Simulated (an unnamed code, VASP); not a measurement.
**GaBiTe2Se: VASP beside the unnamed code**

```xyz
5
Lattice="-3.1642 3.1642 3.7531 3.1642 -3.1642 3.7531 3.1642 3.1642 -3.7531" Properties=species:S:1:pos:R:3 pbc="T T T"
Ga    0.0000    3.1642    1.8766
Bi    0.0000    0.0000    0.0000
Te    3.1642    0.0000    0.3293
Te    3.1642    0.0000    3.4238
Se    3.1642    0.0000    1.8766
```

Alike in both runs: task relaxation of cell and atoms; functional PBE; k mesh 4 × 4 × 4; occupations gaussian, width 0.1 eV; no spin polarisation.

```csv
,VASP,unnamed code
version,VASP 6.6.1,unnamed code
potentials or method,"VASP PAW PBE potentials, release 64 (Ga_d, Bi_d, Te, Se)","scalar-relativistic, plane waves, PAW"
plane-wave cutoff (eV),600,420
valence electrons in the cell,46,76
```

The unnamed code gave:

```
gap on the k mesh at the Fermi level, each at its own relaxed structure (eV)  : none
relaxed volume (Å³/atom)                                                      : 41.32
relaxed length of the cell vector where the two differ most in proportion (Å) : 6.978
```

Problem. Estimate VASP's values.

Solution. gap on the k mesh at the Fermi level, each at its own relaxed structure (eV): none; relaxed volume (Å³/atom): 41.24; relaxed length of the cell vector where the two differ most in proportion (Å): 6.979.

A gap of «none» marks a metal or a gap that the smearing closes. VASP's potentials hold 46 valence electrons a cell and the unnamed code's 76, so a difference there can come from the potentials and not from the codes.

Spin-orbit coupling is off throughout. Noted on VASP's run: the volume moved by over 15 %.

Time and hardware:

- unnamed code: 6.3 min of wall time on 1 thread of an Intel Xeon at 2.5 GHz (Skylake/Cascade Lake), started by `dft run input.yaml --threads 1 --pin off --max-ram 2560MiB --backend cpu --events-out ev --progress --plain --runs-dir out`.

Each time is that of a single run on a shared host, so it is rough. The unnamed code's time covers its whole relaxation, of 17 steps. The unnamed code was a development build.
